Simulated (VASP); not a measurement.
A run of VASP 6.6.1 is set up as follows.

Contents of INCAR:

```
SYSTEM = MgSe
PREC = Accurate ; ENCUT = 600
EDIFF = 1E-6 ; ISMEAR = -1
SIGMA = 0.05 ; LREAL = .False.
LASPH = .True. ; NELM = 120
ALGO = Normal ; ISIF = 2
LWAVE = .False. ; LCHARG = .True.
GGA = CA ; LELF = .True.
LVHAR = .True. ; NBANDS = 11
GGA_COMPAT = .False.
```

KPOINTS

```
Automatic mesh
0
Gamma
  5 5 5
  0 0 0
```

Contents of POSCAR:

```
MgSe
1.0
    0.0000000000      2.9689276942      2.9689276942
    2.9689276942      0.0000000000      2.9689276942
    2.9689276942      2.9689276942      0.0000000000
Se Mg
1 1
Direct
    0.7532220000      0.7513690000      0.7451480000
    0.0012940000     -0.0010060000      0.0003560000
```

Potentials or basis: VASP PAW LDA potentials, release 64 (Se, Mg).

Launch:

```console
$ cat potpaw_LDA.64/Se/POTCAR potpaw_LDA.64/Mg/POTCAR > POTCAR
$ mpirun -np 1 vasp_std > vasp.out
```

(1) Estimate the largest force.

(2) Estimate the band gap on the k mesh.

Answers

(1) 0.090 eV/Å.

(2) 2.40 eV, direct.

Cost: the LDA single point behind this (2 atoms in its input) needed 38 s (wall time) on one MPI rank of Intel Xeon Platinum 8488C (Sapphire Rapids). The host was shared with other jobs, which can slow a run.
